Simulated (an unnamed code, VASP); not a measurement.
GaAs in VASP and in the unnamed code

```
Ga As
1.0
     4.18021    0.00000    0.00000
     0.00000    5.91172    0.00000
     0.00000    0.00000    3.97155
Ga As
2 2
Direct
  0.00000 0.00000 0.00000
  0.50000 0.50000 0.49999
  0.50000 0.25000 0.00000
  0.00000 0.75000 0.49999
```

Alike in both runs: task single point; functional PBE; k mesh 4 × 4 × 4; occupations gaussian, width 0.1 eV; no spin polarisation.

|  | VASP | unnamed code |
| --- | --- | --- |
| version | VASP 6.6.1 | unnamed code |
| potentials or method | VASP PAW PBE potentials, release 64 (Ga_d, As) | scalar-relativistic, plane waves, PAW |
| plane-wave cutoff (eV) | 500 | 420 |
| valence electrons in the cell | 36 | 56 |

VASP gave:

```
gap on the k mesh at the Fermi level (eV) : 0.13
least direct gap on the mesh (eV)         : 0.13
pressure (GPa)                            : -1.3
rms of the force components (eV/Å)        : 0.168
```

Estimate the unnamed code's values.

gap on the k mesh at the Fermi level (eV): 0.12; least direct gap on the mesh (eV): 0.12; pressure (GPa): -1.4; rms of the force components (eV/Å): 0.166.

The functional is the same, so the differences come from potentials, cutoffs and numerics. VASP's potentials hold 36 valence electrons a cell and the unnamed code's 56, so a difference there can come from the potentials and not from the codes. The unnamed code's warnings: structure snapped to symmetry.

Time and hardware:

- unnamed code: 1.1 s of wall time on 4 threads of an Intel Xeon 6975P-C (Granite Rapids), started by `dft run input.yaml --threads 4 --pin off --max-ram 10240MiB --backend cpu --events-out ev --progress --plain --runs-dir out`.

Each time is that of a single run on a shared host, so it is rough. A run may also have computed things that aren't shown. The unnamed code was a development build. These times show the scale of the cost.
